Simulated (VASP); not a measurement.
# SnTe2 (Fm-3m) in VASP: notebook

Runs on SnTe2. Level: PBE. Tasks: single point.

Program: VASP 6.6.1. These are calculated values, not measurements. Logs are shortened: lines on timing, memory, paths and dates and some standing lists are left out, and cuts for length are marked.

## (1) The cell of the first run

The structure is cubic, space group Fm-3m (No. 225). The conventional cell has a = 7.402 Å, b = 7.402 Å, c = 7.402 Å, α = 90.00°, β = 90.00°, γ = 90.00°. Within 4.2 Å of Sn (site symmetry m-3m) lie 8 Te at 3.21 Å. Te (site symmetry -43m) has 4 Sn at 3.21 Å and 6 Te at 3.70 Å within 4.2 Å.

## (2) Single point, PBE

File INCAR:

```
PREC = Accurate
ENCUT = 500
EDIFF = 1E-6
ISMEAR = -1
SIGMA = 0.02
LREAL = F
LASPH = T
NELM = 120
ALGO = Normal
ISIF = 2
LWAVE = F
LCHARG = T
GGA = PE
LELF = T
LVHAR = T
NBANDS = 20
GGA_COMPAT = F
```

File KPOINTS:

```
Automatic mesh
0
Gamma
  4 4 4
```

File POSCAR:

```
SnTe2
1.0
    0.0000000000      3.7010376726      3.7010376726
    3.7010376726      0.0000000000      3.7010376726
    3.7010376726      3.7010376726      0.0000000000
Sn Te
1 2
Direct
    0.0000000000      0.0000000000      0.0000000000
    0.2500000000      0.2500000000      0.2500000000
    0.7500000000      0.7500000000      0.7500000000
```

Potentials or basis: VASP PAW PBE potentials, release 64 (Sn_d, Te).

Run with:

```
cat potpaw_PBE.64/Sn_d/POTCAR potpaw_PBE.64/Te/POTCAR > POTCAR
mpirun -np 1 vasp_std > vasp.out
```

OUTCAR:

```text
PREC = Accurate
   ENCUT = 500
   EDIFF = 1E-6
   ISMEAR = -1
   LREAL = F
   LASPH = T
   NELM = 120
   ISIF = 2
   GGA = PE

 ion  position               nearest neighbor table
   1  0.000  0.000  0.000-   3 3.21   3 3.21   3 3.21   2 3.21   3 3.21   2 3.21   2 3.21   2 3.21

   2  0.250  0.250  0.250-   1 3.21   1 3.21   1 3.21   1 3.21
   3  0.750  0.750  0.750-   1 3.21   1 3.21   1 3.21   1 3.21

  LATTYP: Found a face centered cubic cell.
 ALAT       =     7.4020753452

  Lattice vectors:

 A1 = (   0.0000000000,   3.7010376726,   3.7010376726)
 A2 = (   3.7010376726,   0.0000000000,   3.7010376726)
 A3 = (   3.7010376726,   3.7010376726,   0.0000000000)

Analysis of symmetry for initial positions (statically):
=====================================================================
 Subroutine PRICEL returns:
 Original cell was already a primitive cell.

 Routine SETGRP: Setting up the symmetry group for a
 face centered cubic supercell.

 Subroutine GETGRP returns: Found 48 space group operations
 (whereof 48 operations were pure point group operations)
 out of a pool of 48 trial point group operations.

The static configuration has the point symmetry O_h .

Analysis of symmetry for dynamics (positions and initial velocities):
=====================================================================
 Subroutine PRICEL returns:
 Original cell was already a primitive cell.

 Routine SETGRP: Setting up the symmetry group for a
 face centered cubic supercell.

 Subroutine GETGRP returns: Found 48 space group operations
 (whereof 48 operations were pure point group operations)
 out of a pool of 48 trial point group operations.

The dynamic configuration has the point symmetry O_h .

 Subroutine INISYM returns: Found 48 space group operations
 (whereof 48 operations are pure point group operations),
 and found     1 'primitive' translations

----------------------------------------------------------------------------------------

                                     Primitive cell

  volume of cell :     101.3913

  direct lattice vectors                    reciprocal lattice vectors
     0.000000000  3.701037673  3.701037673    -0.135097247  0.135097247  0.135097247
     3.701037673  0.000000000  3.701037673     0.135097247 -0.135097247  0.135097247
     3.701037673  3.701037673  0.000000000     0.135097247  0.135097247 -0.135097247

  length of vectors
[... 64 lines left out ...]
   LASPH  =      T    aspherical Exc in radial PAW
   ENCUT  =  500.0 eV  36.75 Ry    6.06 a.u.   9.54  9.54  9.54*2*pi/ulx,y,z
   NELM   =    120;   NELMIN=  2; NELMDL= -5     # of ELM steps
   EDIFF  = 0.1E-05   stopping-criterion for ELM
   LREAL  =      F    real-space projection
   EDIFFG = 0.1E-04   stopping-criterion for IOM
   NSW    =      0    number of steps for IOM
   IBRION =     -1    ionic relax: 0-MD 1-quasi-New 2-CG
   NFREE  =      0    steps in history (QN), initial steepest desc. (CG)
   ISIF   =      2    stress and relaxation
   ISYM   =      2    0-nonsym 1-usesym 2-fastsym
   POTIM  = 0.5000    time-step for ionic-motion
   TEBEG  =    0.0;   TEEND  =   0.0 temperature during run
   PSTRESS=    0.0 pullay stress
   NELECT =      26.0000    total number of electrons
   NUPDOWN=      -1.0000    fix difference up-down
   EMIN   =  10.00;   EMAX   =-10.00  energy-range for DOS
   EFERMI =   0.00;   METHOD = LEGACY
   ISMEAR =    -1;   SIGMA  =   0.02  broadening in eV -4-tet -1-fermi 0-gaus
   EFERMI_NEDOS =   21; number of points for ismear=-14 and -15
   IALGO  =     38    algorithm
   IMIX   =      4    mixing-type and parameters
     AMIX     =   0.40;   BMIX     =  1.00
     AMIX_MAG =   1.60;   BMIX_MAG =  1.00
  volume/ion in A,a.u.               =      33.80       228.07
  Fermi-wavevector in a.u.,A,eV,Ry     =   1.040078  1.965462 14.718260  1.081762
  Thomas-Fermi vector in A             =   2.174637
   LORBIT       =      0    0 simple, 1 ext, 2 COOP (PROOUT), +10 PAW based schemes
   GGA     = PE    functional components
   LHFCALC =     F    Hartree Fock is set to
   AEXX    =    0.0000 exact exchange contribution
   IVDW    =     0    specifies the selected vdW correction
   LEPSILON=     F    determine dielectric tensor
   LRPA    =     F    only Hartree local field effects (RPA)
 non-spin polarized calculation
  energy-cutoff  :      500.00
  volume of cell :      101.39
 maximum number of plane-waves:      2637
 NGX is ok and might be reduce to    40

 number of electron      26.0000004 magnetization

 Free energy of the ion-electron system (eV)
  ---------------------------------------------------
  ext. energy  EPLUGINS =         0.00000000
  ---------------------------------------------------
  free energy    TOTEN  =        -9.70875076 eV

  energy without entropy =       -9.70079597  energy(sigma->0) =       -9.70477337

 E-fermi :   5.5020     XC(G=0):  -9.0778

 val. band max:        5.3955101567   @ k =  -0.2500   0.2500   0.0000
 cond. band min:       5.5284167806   @ k =   0.5000   0.2500   0.0000
 fundamental gap:      0.1329066239
 Fermi energy:         5.5020089810

 k-point     1 :       0.0000    0.0000    0.0000
  band No.  band energies     occupation
      1     -15.6935      2.00000
      2     -15.6935      2.00000
      3     -15.6935      2.00000
      4     -15.6817      2.00000
      5     -15.6817      2.00000
      6      -6.8189      2.00000
[... 173 lines left out ...]
     19      13.0223      0.00000
     20      13.0317      0.00000

------------------------ aborting loop because EDIFF is reached ----------------------------------------

  FORCE on cell =-STRESS in cart. coord.  units (eV):
  Direction    XX          YY          ZZ          XY          YZ          ZX
  --------------------------------------------------------------------------------------
  -------------------------------------------------------------------------------------
  Total        0.5987083      0.5987083      0.5987083     -0.0000000      0.0000000      0.0000000
  in kB        9.4607448      9.4607448      9.4607448     -0.0000000      0.0000000      0.0000000
  external PRESSURE =       9.4607448 kB  Pullay stress =       0.0000000 kB

 VOLUME and BASIS-vectors are now :
 -----------------------------------------------------------------------------
  energy-cutoff  :      500.00
  volume of cell :      101.39
      direct lattice vectors                 reciprocal lattice vectors
     0.000000000  3.701037673  3.701037673    -0.135097247  0.135097247  0.135097247
     3.701037673  0.000000000  3.701037673     0.135097247 -0.135097247  0.135097247
     3.701037673  3.701037673  0.000000000     0.135097247  0.135097247 -0.135097247

 POSITION                                       TOTAL-FORCE (eV/Angst)
 -----------------------------------------------------------------------------------
      0.00000      0.00000      0.00000         0.000000     -0.000000      0.000000
      1.85052      1.85052      1.85052         0.000000      0.000000     -0.000000
      5.55156      5.55156      5.55156        -0.000000     -0.000000      0.000000
 -----------------------------------------------------------------------------------
    total drift:                               -0.000000      0.000000      0.000000

  FREE ENERGIE OF THE ION-ELECTRON SYSTEM (eV)
  ---------------------------------------------------
  free  energy   TOTEN  =        -9.7087507591 eV

  energy  without entropy=       -9.7007959714  energy(sigma->0) =       -9.70477337
```

OSZICAR:

```text
N       E                     dE             d eps       ncg     rms          rms(c)
DAV:   1     0.179207990102E+03    0.17921E+03   -0.11153E+04   320   0.130E+03
DAV:   2     0.960524180485E+01   -0.16960E+03   -0.16423E+03   344   0.310E+02
DAV:   3    -0.889208781923E+01   -0.18497E+02   -0.18022E+02   404   0.989E+01
DAV:   4    -0.968543360465E+01   -0.79335E+00   -0.79232E+00   368   0.206E+01
DAV:   5    -0.971527196732E+01   -0.29838E-01   -0.29837E-01   444   0.432E+00    0.607E+00
DAV:   6    -0.970751537925E+01    0.77566E-02   -0.27019E-02   364   0.147E+00    0.386E+00
DAV:   7    -0.970884548602E+01   -0.13301E-02   -0.20129E-02   356   0.994E-01    0.140E-01
DAV:   8    -0.970856440403E+01    0.28108E-03   -0.28016E-03   364   0.489E-01    0.753E-02
DAV:   9    -0.970874501637E+01   -0.18061E-03   -0.36958E-04   332   0.112E-01    0.304E-02
DAV:  10    -0.970874418220E+01    0.83417E-06   -0.17729E-05   368   0.346E-02    0.226E-02
DAV:  11    -0.970875014484E+01   -0.59626E-05   -0.20432E-05   332   0.220E-02    0.478E-03
DAV:  12    -0.970875075913E+01   -0.61429E-06   -0.75325E-07   256   0.507E-03
   1 F= -.97087508E+01 E0= -.97047734E+01  d E =-.795479E-02
```

Wall time 23 s (1 thread of Intel Xeon (Emerald Rapids), shared host); peak memory 0.24 GiB.

What came out:

```yaml
Free_energy: -9.7088 eV
Pressure: 0.9 GPa
Band_gap_on_the_k_mesh: zero (bands 13 and 14 overlap by 2.09 eV)
```

Levels at points of the mesh, in eV from the Fermi level:
| k point | band 9 | band 10 | band 11 | band 12 | band 13 | band 14 | band 15 | band 16 | band 17 | band 18 |
| --- | --- | --- | --- | --- | --- | --- | --- | --- | --- | --- |
| (0.00, 0.00, 0.00) | -2.60 | -2.60 | -2.60 | -1.35 | -1.35 | -1.35 | 1.66 | 1.66 | 1.66 | 4.83 |
| (0.50, 0.00, 0.00) | -2.90 | -2.90 | -2.44 | -1.83 | -1.83 | 0.73 | 3.28 | 3.28 | 4.54 | 5.86 |
| (0.50, 0.50, 0.00) | -4.23 | -4.23 | -1.62 | 0.50 | 0.50 | 1.12 | 2.20 | 4.21 | 4.21 | 5.52 |

Caveat: the k points lie up to 0.37 Å⁻¹ apart, too coarse for converged energies and pressures of a metal; the structure was generated, so it needn't be the stable form of SnTe2; spin-orbit coupling is left out, which moves the levels of the heavy elements.

## (3) Single point, PBE

File INCAR:

```
SYSTEM = SnTe2
  PREC = Accurate
  ENCUT = 500
  EDIFF = 1E-6
  ISMEAR = 0
  SIGMA = 0.2
  LREAL = .FALSE.
  LASPH = .TRUE.
  NELM = 120
  ALGO = Normal
  ISIF = 2
  LWAVE = .FALSE.
  LCHARG = .TRUE.
  GGA = PE
  LELF = .TRUE.
  LVHAR = .TRUE.
  NBANDS = 20
  GGA_COMPAT = .FALSE.
```

File KPOINTS:

```
regular mesh
0
G
  4 4 4
  0 0 0
```

POSCAR is that of step 2.

Potentials or basis: VASP PAW PBE potentials, release 64 (Sn_d, Te).

Run with:

```
cat potpaw_PBE.64/Sn_d/POTCAR potpaw_PBE.64/Te/POTCAR > POTCAR
mpirun -np 1 vasp_std > vasp.out
```

OUTCAR:

```text
SYSTEM = SnTe2
   PREC = Accurate
   ENCUT = 500
   EDIFF = 1E-6
   ISMEAR = 0
   LREAL = .FALSE.
   LASPH = .TRUE.
   NELM = 120
   ISIF = 2
   GGA = PE

 ion  position               nearest neighbor table
   1  0.000  0.000  0.000-   3 3.21   3 3.21   3 3.21   2 3.21   3 3.21   2 3.21   2 3.21   2 3.21

   2  0.250  0.250  0.250-   1 3.21   1 3.21   1 3.21   1 3.21
   3  0.750  0.750  0.750-   1 3.21   1 3.21   1 3.21   1 3.21

  LATTYP: Found a face centered cubic cell.
 ALAT       =     7.4020753452

  Lattice vectors:

 A1 = (   0.0000000000,   3.7010376726,   3.7010376726)
 A2 = (   3.7010376726,   0.0000000000,   3.7010376726)
 A3 = (   3.7010376726,   3.7010376726,   0.0000000000)

Analysis of symmetry for initial positions (statically):
=====================================================================
 Subroutine PRICEL returns:
 Original cell was already a primitive cell.

 Routine SETGRP: Setting up the symmetry group for a
 face centered cubic supercell.

 Subroutine GETGRP returns: Found 48 space group operations
 (whereof 48 operations were pure point group operations)
 out of a pool of 48 trial point group operations.

The static configuration has the point symmetry O_h .

Analysis of symmetry for dynamics (positions and initial velocities):
=====================================================================
 Subroutine PRICEL returns:
 Original cell was already a primitive cell.

 Routine SETGRP: Setting up the symmetry group for a
 face centered cubic supercell.

 Subroutine GETGRP returns: Found 48 space group operations
 (whereof 48 operations were pure point group operations)
 out of a pool of 48 trial point group operations.

The dynamic configuration has the point symmetry O_h .

 Subroutine INISYM returns: Found 48 space group operations
 (whereof 48 operations are pure point group operations),
 and found     1 'primitive' translations

[... 96 lines left out ...]
   IALGO  =     38    algorithm
   IMIX   =      4    mixing-type and parameters
     AMIX     =   0.40;   BMIX     =  1.00
     AMIX_MAG =   1.60;   BMIX_MAG =  1.00
  volume/ion in A,a.u.               =      33.80       228.07
  Fermi-wavevector in a.u.,A,eV,Ry     =   1.040078  1.965462 14.718260  1.081762
  Thomas-Fermi vector in A             =   2.174637
   LORBIT       =      0    0 simple, 1 ext, 2 COOP (PROOUT), +10 PAW based schemes
   GGA     = PE    functional components
   LHFCALC =     F    Hartree Fock is set to
   AEXX    =    0.0000 exact exchange contribution
   IVDW    =     0    specifies the selected vdW correction
   LEPSILON=     F    determine dielectric tensor
   LRPA    =     F    only Hartree local field effects (RPA)
 non-spin polarized calculation
 Gauss-broadening in eV      SIGMA  =   0.20
  energy-cutoff  :      500.00
  volume of cell :      101.39
 maximum number of plane-waves:      2637
 NGX is ok and might be reduce to    40

 number of electron      26.0000004 magnetization

 Free energy of the ion-electron system (eV)
  ---------------------------------------------------
  ext. energy  EPLUGINS =         0.00000000
  ---------------------------------------------------
  free energy    TOTEN  =        -9.74551941 eV

  energy without entropy =       -9.67728716  energy(sigma->0) =       -9.71140329

 E-fermi :   5.4857     XC(G=0):  -9.0751

 val. band max:        5.4001030996   @ k =  -0.2500   0.2500   0.0000
 cond. band min:       5.5401125384   @ k =   0.5000   0.2500   0.0000
 fundamental gap:      0.1400094389
 Fermi energy:         5.4856635480

 k-point     1 :       0.0000    0.0000    0.0000
  band No.  band energies     occupation
      1     -15.7428      2.00000
      2     -15.7428      2.00000
      3     -15.7428      2.00000
      4     -15.7315      2.00000
      5     -15.7315      2.00000
      6      -6.8094      2.00000
[... 173 lines left out ...]
     19      13.0277      0.00000
     20      13.0448      0.00000

------------------------ aborting loop because EDIFF is reached ----------------------------------------

  FORCE on cell =-STRESS in cart. coord.  units (eV):
  Direction    XX          YY          ZZ          XY          YZ          ZX
  --------------------------------------------------------------------------------------
  -------------------------------------------------------------------------------------
  Total        0.5276815      0.5276815      0.5276815      0.0000000      0.0000000     -0.0000000
  in kB        8.3383843      8.3383843      8.3383843      0.0000000      0.0000000     -0.0000000
  external PRESSURE =       8.3383843 kB  Pullay stress =       0.0000000 kB

 VOLUME and BASIS-vectors are now :
 -----------------------------------------------------------------------------
  energy-cutoff  :      500.00
  volume of cell :      101.39
      direct lattice vectors                 reciprocal lattice vectors
     0.000000000  3.701037673  3.701037673    -0.135097247  0.135097247  0.135097247
     3.701037673  0.000000000  3.701037673     0.135097247 -0.135097247  0.135097247
     3.701037673  3.701037673  0.000000000     0.135097247  0.135097247 -0.135097247

 POSITION                                       TOTAL-FORCE (eV/Angst)
 -----------------------------------------------------------------------------------
      0.00000      0.00000      0.00000        -0.000000     -0.000000     -0.000000
      1.85052      1.85052      1.85052        -0.000000     -0.000000      0.000000
      5.55156      5.55156      5.55156         0.000000      0.000000      0.000000
 -----------------------------------------------------------------------------------
    total drift:                               -0.000000      0.000000      0.000000

  FREE ENERGIE OF THE ION-ELECTRON SYSTEM (eV)
  ---------------------------------------------------
  free  energy   TOTEN  =        -9.7455194090 eV

  energy  without entropy=       -9.6772871631  energy(sigma->0) =       -9.71140329
```

OSZICAR:

```text
N       E                     dE             d eps       ncg     rms          rms(c)
DAV:   1     0.179176436091E+03    0.17918E+03   -0.11153E+04   320   0.130E+03
DAV:   2     0.957336441120E+01   -0.16960E+03   -0.16420E+03   344   0.310E+02
DAV:   3    -0.893174368405E+01   -0.18505E+02   -0.17979E+02   404   0.988E+01
DAV:   4    -0.972788501610E+01   -0.79614E+00   -0.79445E+00   368   0.206E+01
DAV:   5    -0.975776784450E+01   -0.29883E-01   -0.29881E-01   444   0.432E+00    0.617E+00
DAV:   6    -0.974458875876E+01    0.13179E-01   -0.39205E-02   364   0.175E+00    0.393E+00
DAV:   7    -0.974571125966E+01   -0.11225E-02   -0.23429E-02   352   0.104E+00    0.146E-01
DAV:   8    -0.974529592820E+01    0.41533E-03   -0.37106E-03   364   0.546E-01    0.877E-02
DAV:   9    -0.974550837481E+01   -0.21245E-03   -0.38948E-04   332   0.109E-01    0.398E-02
DAV:  10    -0.974550950525E+01   -0.11304E-05   -0.10665E-05   368   0.225E-02    0.268E-02
DAV:  11    -0.974551912258E+01   -0.96173E-05   -0.26562E-05   332   0.221E-02    0.108E-02
DAV:  12    -0.974551940901E+01   -0.28644E-06   -0.55600E-07   244   0.386E-03
   1 F= -.97455194E+01 E0= -.97114033E+01  d E =-.682322E-01
```

Run time: 23 s. Hardware: 1 thread of Intel Xeon (Emerald Rapids), shared host; peak memory 0.24 GiB.

What came out:

| Quantity | Value |
| --- | --- |
| Free energy | -9.7455 eV |
| Pressure | 0.8 GPa |
| Band gap on the k mesh | zero (bands 13 and 14 overlap by 2.10 eV) |

Levels at points of the mesh, in eV from the Fermi level:
```csv
k point,band 11,band 12,band 13,band 14,band 15,band 16
"(0.00, 0.00, 0.00)",-2.58,-1.34,-1.34,-1.34,1.68,1.68
"(0.50, 0.00, 0.00)",-2.41,-1.80,-1.80,0.76,3.29,3.29
"(0.50, 0.50, 0.00)",-1.60,0.53,0.53,1.15,2.21,4.22
```

Caveat: the k points lie up to 0.37 Å⁻¹ apart, too coarse for converged energies and pressures of a metal; the structure was generated, so it needn't be the stable form of SnTe2; spin-orbit coupling is left out, which moves the levels of the heavy elements.

The gap in the log of VASP goes by the Fermi energy; the results here count the filled bands.